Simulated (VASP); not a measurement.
# Cr3CN (P-42_1m) in VASP: single point with r2SCAN

Aim: the single point of Cr3CN with r2SCAN.

All numbers are computed with VASP 6.6.1; they aren't measurements. Logs are shortened: lines on timing, memory, paths and dates and some standing lists are left out, and cuts for length are marked.

## 1. The cell of the first run

Symmetry: P-42_1m, No. 113, tetragonal system. The conventional cell has a = 5.009 Å, b = 5.009 Å, c = 3.739 Å, α = 90.00°, β = 90.00°, γ = 90.00°. Within 2.6 Å of Cr (site symmetry m) lie 2 N at 1.82 Å and 3 C at 2.31 to 2.55 Å and 6 Cr at 2.43 to 2.59 Å. Cr (site symmetry -4) has 2 N at 1.87 Å and 4 Cr at 2.43 Å and 4 C at 2.51 Å within 2.6 Å. Within 3.3 Å of C (site symmetry 2mm) lie 12 Cr at 2.31 to 3.11 Å and 8 N at 3.02 to 3.24 Å. Within 2.4 Å of N (site symmetry -4) lie 6 Cr at 1.82 to 1.87 Å.

## 2. Single point, r2SCAN

The input, POSCAR:

```
Cr3CN
1.0
    5.0090020000      0.0000000000      0.0000000000
    0.0000000000      5.0090020000      0.0000000000
    0.0000000000      0.0000000000      3.7388120000
Cr C N
6 2 2
Direct
    0.2041000000      0.7041000000      0.0655000000
    0.7041000000      0.7959000000      0.9345000000
    0.7959000000      0.2959000000      0.0655000000
    0.2959000000      0.2041000000      0.9345000000
    0.0000000000      0.0000000000      0.5000000000
    0.5000000000      0.5000000000      0.5000000000
    0.0000000000      0.5000000000      0.5480000000
    0.5000000000      0.0000000000      0.4520000000
    0.0000000000      0.0000000000      0.0000000000
    0.5000000000      0.5000000000      0.0000000000
```

The input, INCAR.step1:

```
SYSTEM = Cr3CN
PREC     = Accurate       ! precision mode
ENCUT    = 660            ! plane-wave cutoff, eV
ISMEAR   = 1              ! smearing method
SIGMA    = 0.0101         ! smearing width, eV
LREAL    = .False.        ! projectors in reciprocal space
LASPH    = .True.         ! aspherical terms in the spheres
NELM     = 120            ! most SCF steps
NBANDS   = 56             ! bands
GGA      = PE             ! functional
ALGO     = Normal         ! electronic algorithm
EDIFF    = 1E-5           ! SCF threshold, eV
LWAVE    = .True.         ! write WAVECAR
LCHARG   = .False.        ! write CHGCAR
GGA_COMPAT= .False.
```

The input, INCAR.step2:

```
SYSTEM = Cr3CN
PREC     = Accurate       ! precision mode
ENCUT    = 660            ! plane-wave cutoff, eV
EDIFF    = 1E-6           ! SCF threshold, eV
ISMEAR   = 1              ! smearing method
SIGMA    = 0.0101         ! smearing width, eV
LREAL    = .False.        ! projectors in reciprocal space
LASPH    = .True.         ! aspherical terms in the spheres
NELM     = 120            ! most SCF steps
ALGO     = Normal         ! electronic algorithm
ISIF     = 2              ! what is computed and relaxed
LWAVE    = .False.        ! write WAVECAR
LCHARG   = .False.        ! write CHGCAR
METAGGA  = R2SCAN         ! meta-GGA
LMIXTAU  = .True.       
NBANDS   = 56             ! bands
ISTART   = 1            
GGA_COMPAT= .False.
```

The input, KPOINTS:

```
Automatic mesh
0
Gamma
  5 5 7
  0 0 0
```

Potentials or basis: VASP PAW PBE potentials, release 64 (Cr_pv, C, N).

On the command line:

```bash
> cat potpaw_PBE.64/Cr_pv/POTCAR potpaw_PBE.64/C/POTCAR potpaw_PBE.64/N/POTCAR > POTCAR
> cp INCAR.step1 INCAR
> mpirun -np 1 vasp_std > vasp.out
> cp INCAR.step2 INCAR
> mpirun -np 1 vasp_std > vasp.out
```

OUTCAR:

```text
SYSTEM = Cr3CN
   PREC = Accurate
   ENCUT = 660
   EDIFF = 1E-6
   ISMEAR = 1
   LREAL = .False.
   LASPH = .True.
   NELM = 120
   ISIF = 2
   METAGGA = R2SCAN
   ISTART = 1

 ion  position               nearest neighbor table
   1  0.204  0.704  0.066-   9 1.82  10 1.82   7 2.31   7 2.42   5 2.43   6 2.43   8 2.55   4 2.59
                             2 2.59   4 2.59   2 2.59   6 2.78   5 2.78   3 2.89
   2  0.704  0.796  0.934-   9 1.82  10 1.82   8 2.31   8 2.42   6 2.43   5 2.43   7 2.55   1 2.59
                             3 2.59   3 2.59   1 2.59   6 2.78   5 2.78   4 2.89
   3  0.796  0.296  0.066-   9 1.82  10 1.82   7 2.31   7 2.42   5 2.43   6 2.43   8 2.55   4 2.59
                             2 2.59   2 2.59   4 2.59   6 2.78   5 2.78   1 2.89
   4  0.296  0.204  0.934-   9 1.82  10 1.82   8 2.31   8 2.42   6 2.43   5 2.43   7 2.55   1 2.59
                             3 2.59   1 2.59   3 2.59   6 2.78   5 2.78   2 2.89
   5  0.000  0.000  0.500-   9 1.87   9 1.87   3 2.43   4 2.43   1 2.43   2 2.43   7 2.51   8 2.51
                             7 2.51   8 2.51   4 2.78   3 2.78   1 2.78   2 2.78
   6  0.500  0.500  0.500-  10 1.87  10 1.87   3 2.43   4 2.43   1 2.43   2 2.43   7 2.51   8 2.51
                             8 2.51   7 2.51   4 2.78   3 2.78   1 2.78   2 2.78
   7  0.000  0.500  0.548-   1 2.31   3 2.31   1 2.42   3 2.42   5 2.51   6 2.51   5 2.51   6 2.51
                             2 2.55   4 2.55
   8  0.500  0.000  0.452-   2 2.31   4 2.31   2 2.42   4 2.42   5 2.51   6 2.51   6 2.51   5 2.51
                             3 2.55   1 2.55
   9  0.000  0.000  0.000-   1 1.82   2 1.82   3 1.82   4 1.82   5 1.87   5 1.87
  10  0.500  0.500  0.000-   1 1.82   2 1.82   3 1.82   4 1.82   6 1.87   6 1.87

  LATTYP: Found a simple tetragonal cell.
 ALAT       =     5.0090020000
 C/A-ratio  =     0.7464185480

  Lattice vectors:

 A1 = (   5.0090020000,   0.0000000000,   0.0000000000)
 A2 = (   0.0000000000,   5.0090020000,   0.0000000000)
 A3 = (   0.0000000000,   0.0000000000,   3.7388120000)

Analysis of symmetry for initial positions (statically):
=====================================================================
 Subroutine PRICEL returns:
 Original cell was already a primitive cell.

 Routine SETGRP: Setting up the symmetry group for a
 simple tetragonal supercell.

 Subroutine GETGRP returns: Found  8 space group operations
 (whereof  4 operations were pure point group operations)
 out of a pool of 16 trial point group operations.

The static configuration has the point symmetry S_4 .
 The point group associated with its full space group is D_2d.

Analysis of symmetry for dynamics (positions and initial velocities):
=====================================================================
 Subroutine PRICEL returns:
 Original cell was already a primitive cell.

 Routine SETGRP: Setting up the symmetry group for a
 simple tetragonal supercell.

 Subroutine GETGRP returns: Found  8 space group operations
 (whereof  4 operations were pure point group operations)
 out of a pool of 16 trial point group operations.

The dynamic configuration has the point symmetry S_4 .
 The point group associated with its full space group is D_2d.

 Subroutine INISYM returns: Found  8 space group operations
 (whereof  4 operations are pure point group operations),
 and found     1 'primitive' translations

----------------------------------------------------------------------------------------

                                     Primitive cell

  volume of cell :      93.8072

  direct lattice vectors                    reciprocal lattice vectors
     5.009002000  0.000000000  0.000000000     0.199640567  0.000000000  0.000000000
     0.000000000  5.009002000  0.000000000     0.000000000  0.199640567  0.000000000
     0.000000000  0.000000000  3.738812000     0.000000000  0.000000000  0.267464639

  length of vectors
     5.009002000  5.009002000  3.738812000     0.199640567  0.199640567  0.267464639

  position of ions in fractional coordinates (direct lattice)
     0.204100000  0.704100000  0.065500000
     0.704100000  0.795900000  0.934500000
     0.795900000  0.295900000  0.065500000
     0.295900000  0.204100000  0.934500000
     0.000000000  0.000000000  0.500000000
     0.500000000  0.500000000  0.500000000
     0.000000000  0.500000000  0.548000000
     0.500000000  0.000000000  0.452000000
     0.000000000  0.000000000  0.000000000
     0.500000000  0.500000000  0.000000000

  ion indices of the primitive-cell ions
   primitive index   ion index
                 1           1
                 2           2
                 3           3
                 4           4
                 5           5
                 6           6
                 7           7
                 8           8
                 9           9
                10          10

----------------------------------------------------------------------------------------

 KPOINTS: Automatic mesh

Automatic generation of k-mesh.
 Grid dimensions read from file:
 generate k-points for:    5    5    7

 Generating k-lattice:

  Cartesian coordinates                     Fractional coordinates (reciprocal lattice)
     0.039928113  0.000000000  0.000000000     0.200000000  0.000000000  0.000000000
     0.000000000  0.039928113  0.000000000     0.000000000  0.200000000  0.000000000
     0.000000000  0.000000000  0.038209234     0.000000000  0.000000000  0.142857143

  Length of vectors
     0.039928113  0.039928113  0.038209234

  Shift w.r.t. Gamma in fractional coordinates (k-lattice)
     0.000000000  0.000000000  0.000000000

 Subroutine IBZKPT returns following result:
 ===========================================

 Found     24 irreducible k-points:

 Following reciprocal coordinates:
            Coordinates               Weight
  0.000000  0.000000  0.000000      1.000000
  0.200000  0.000000  0.000000      4.000000
  0.400000  0.000000  0.000000      4.000000
  0.200000  0.200000  0.000000      4.000000
  0.400000  0.200000  0.000000      8.000000
  0.400000  0.400000  0.000000      4.000000
[... 16 lines left out ...]
  0.400000  0.200000  0.428571     16.000000
  0.400000  0.400000  0.428571      8.000000
   k-points           NKPTS =     24   k-points in BZ     NKDIM =     24   number of bands    NBANDS=     56
   number of dos      NEDOS =    301   number of ions     NIONS =     10
   total plane-waves  NPLWV =  56448
   dimension x,y,z NGX =    42 NGY =   42 NGZ =   32
   dimension x,y,z NGXF=    84 NGYF=   84 NGZF=   64
   ions per type =               6   2   2
   NGX,Y,Z   is equivalent  to a cutoff of  13.94, 13.94, 14.23 a.u.
   NGXF,Y,Z  is equivalent  to a cutoff of  27.88, 27.88, 28.46 a.u.
 SYSTEM =  Cr3CN
   PREC   = accura    normal or accurate (medium, high low for compatibility)
   ISTART =      1    job   : 0-new  1-cont  2-samecut
   ICHARG =      0    charge: 1-file 2-atom 10-const
   ISPIN  =      1    spin polarized calculation?
   LNONCOLLINEAR =      F non collinear calculations
   LSORBIT =      F    spin-orbit coupling
   LASPH  =      T    aspherical Exc in radial PAW
   ENCUT  =  660.0 eV  48.51 Ry    6.96 a.u.  10.49 10.49  7.83*2*pi/ulx,y,z
   NELM   =    120;   NELMIN=  2; NELMDL=  0     # of ELM steps
   EDIFF  = 0.1E-05   stopping-criterion for ELM
   LREAL  =      F    real-space projection
[... 7 lines left out ...]
   TEBEG  =    0.0;   TEEND  =   0.0 temperature during run
   PSTRESS=    0.0 pullay stress
   NELECT =      90.0000    total number of electrons
   NUPDOWN=      -1.0000    fix difference up-down
   EMIN   =  10.00;   EMAX   =-10.00  energy-range for DOS
   EFERMI =   0.00;   METHOD = LEGACY
   ISMEAR =     1;   SIGMA  =   0.01  broadening in eV -4-tet -1-fermi 0-gaus
   EFERMI_NEDOS =   21; number of points for ismear=-14 and -15
   IALGO  =     38    algorithm
   IMIX   =      4    mixing-type and parameters
     AMIX     =   0.40;   BMIX     =  1.00
     AMIX_MAG =   1.60;   BMIX_MAG =  1.00
  volume/ion in A,a.u.               =       9.38        63.30
  Fermi-wavevector in a.u.,A,eV,Ry     =   1.614645  3.051236 35.471446  2.607078
  Thomas-Fermi vector in A             =   2.709520
   LORBIT       =      0    0 simple, 1 ext, 2 COOP (PROOUT), +10 PAW based schemes
   METAGGA = R2SCAN    functional components
   LHFCALC =     F    Hartree Fock is set to
   AEXX    =    0.0000 exact exchange contribution
   IVDW    =     0    specifies the selected vdW correction
   LEPSILON=     F    determine dielectric tensor
   LRPA    =     F    only Hartree local field effects (RPA)
 non-spin polarized calculation
 Methfessel and Paxton  Order N= 1 SIGMA  =   0.01
  energy-cutoff  :      660.00
  volume of cell :       93.81
 maximum number of plane-waves:      3632
 NGX is ok and might be reduce to    42

 number of electron      89.9999980 magnetization

 Free energy of the ion-electron system (eV)
  ---------------------------------------------------
  ext. energy  EPLUGINS =         0.00000000
  ---------------------------------------------------
  free energy    TOTEN  =      -123.16236403 eV

  energy without entropy =     -123.16227724  energy(sigma->0) =     -123.16233510

 E-fermi :  10.9106     XC(G=0): -14.5343

 val. band max:       10.9098602574   @ k =   0.4000   0.2000   0.4286
 cond. band min:      10.9193436768   @ k =   0.4000   0.4000   0.4286
 fundamental gap:      0.0094834194
 Fermi energy:        10.9106239717

 k-point     1 :       0.0000    0.0000    0.0000
  band No.  band energies     occupation
      1     -34.9144      2.00000
      2     -34.7625      2.00000
      3     -34.7625      2.00000
      4     -34.6638      2.00000
      5     -34.6116      2.00000
      6     -34.4538      2.00000
[... 48 lines left out ...]
     55      12.5247      0.00000
     56      12.7398      0.00000

 k-point     2 :       0.2000    0.0000    0.0000
  band No.  band energies     occupation
      1     -34.8946      2.00000
      2     -34.7737      2.00000
      3     -34.7489      2.00000
      4     -34.6332      2.00000
      5     -34.6278      2.00000
      6     -34.4226      2.00000
[... 48 lines left out ...]
     55      12.4925      0.00000
     56      12.6108      0.00000

 k-point     3 :       0.4000    0.0000    0.0000
  band No.  band energies     occupation
      1     -34.8500      2.00000
      2     -34.8051      2.00000
      3     -34.7133      2.00000
      4     -34.6676      2.00000
      5     -34.5466      2.00000
      6     -34.4317      2.00000
[... 1172 lines left out ...]
 k-point    23 :       0.4000    0.2000    0.4286
  band No.  band energies     occupation
      1     -35.0358      2.00000
      2     -34.9085      2.00000
      3     -34.6084      2.00000
      4     -34.4994      2.00000
      5     -34.4475      2.00000
      6     -34.4190      2.00000
[... 48 lines left out ...]
     55      12.6205      0.00000
     56      12.7707      0.00000

 k-point    24 :       0.4000    0.4000    0.4286
  band No.  band energies     occupation
      1     -34.9590      2.00000
      2     -34.8962      2.00000
      3     -34.6361      2.00000
      4     -34.5783      2.00000
      5     -34.4577      2.00000
      6     -34.4456      2.00000
[... 48 lines left out ...]
     55      12.6333      0.00000
     56      12.7430      0.00000

------------------------ aborting loop because EDIFF is reached ----------------------------------------

  FORCE on cell =-STRESS in cart. coord.  units (eV):
  Direction    XX          YY          ZZ          XY          YZ          ZX
  --------------------------------------------------------------------------------------
  -------------------------------------------------------------------------------------
  Total        4.7274540      4.7274540      0.9272594      0.0000000      0.0000000      0.0000000
  in kB       80.7424376     80.7424376     15.8371040      0.0000000      0.0000000      0.0000000
  external PRESSURE =      59.1073264 kB  Pullay stress =       0.0000000 kB

 VOLUME and BASIS-vectors are now :
 -----------------------------------------------------------------------------
  energy-cutoff  :      660.00
  volume of cell :       93.81
      direct lattice vectors                 reciprocal lattice vectors
     5.009002000  0.000000000  0.000000000     0.199640567  0.000000000  0.000000000
     0.000000000  5.009002000  0.000000000     0.000000000  0.199640567  0.000000000
     0.000000000  0.000000000  3.738812000     0.000000000  0.000000000  0.267464639

 POSITION                                       TOTAL-FORCE (eV/Angst)
 -----------------------------------------------------------------------------------
      1.02234      3.52684      0.24489        -1.636627     -1.636627      1.786689
      3.52684      3.98666      3.49392        -1.636627      1.636627     -1.786689
      3.98666      1.48216      0.24489         1.636627      1.636627      1.786689
      1.48216      1.02234      3.49392         1.636627     -1.636627     -1.786689
      0.00000      0.00000      1.86941        -0.000000     -0.000000      0.000000
      2.50450      2.50450      1.86941        -0.000000     -0.000000      0.000000
      0.00000      2.50450      2.04887        -0.000000     -0.000000     -0.117513
      2.50450      0.00000      1.68994        -0.000000     -0.000000      0.117513
      0.00000      0.00000      0.00000        -0.000000     -0.000000      0.000000
      2.50450      2.50450      0.00000        -0.000000     -0.000000      0.000000
 -----------------------------------------------------------------------------------
    total drift:                               -0.000000     -0.000000     -0.000000

  FREE ENERGIE OF THE ION-ELECTRON SYSTEM (eV)
  ---------------------------------------------------
  free  energy   TOTEN  =      -123.1623640333 eV

  energy  without entropy=     -123.1622772415  energy(sigma->0) =     -123.16233510
```

Run time: 15 min. Hardware: 1 thread of Oxide Virtual Turin-like, shared host; peak memory 0.3 GiB.

Results:

```
Free energy            : -123.1624 eV
Pressure               : 5.9 GPa
Largest force          : 2.924 eV/Å
Band gap on the k mesh : zero (bands 45 and 46 overlap by 0.90 eV)
```

Forces on the atoms (eV/Å):
```
Cr  -1.637 -1.637  1.787
Cr  -1.637  1.637 -1.787
Cr   1.637  1.637  1.787
Cr   1.637 -1.637 -1.787
Cr   0.000  0.000  0.000
Cr   0.000  0.000  0.000
C    0.000  0.000 -0.118
C    0.000  0.000  0.118
N    0.000  0.000  0.000
N    0.000  0.000  0.000
```

Stress tensor (GPa, compression positive):
```
8.07 0.00 0.00
0.00 8.07 0.00
0.00 0.00 1.58
```

Levels at points of the mesh, in eV from the Fermi level:
| k point | band 43 | band 44 | band 45 | band 46 | band 47 | band 48 |
| --- | --- | --- | --- | --- | --- | --- |
| (0.00, 0.00, 0.00) | -0.44 | -0.37 | -0.29 | -0.29 | 0.32 | 0.42 |

Caveat: the stress differs along the axes, from 2 to 8 GPa; the PAW data sets were made with another functional, which shifts forces and pressure a little; the run has no spin polarisation. With open d or f shells a metallic result of r2SCAN can be an artefact of self-interaction; +U or a hybrid may open a gap.
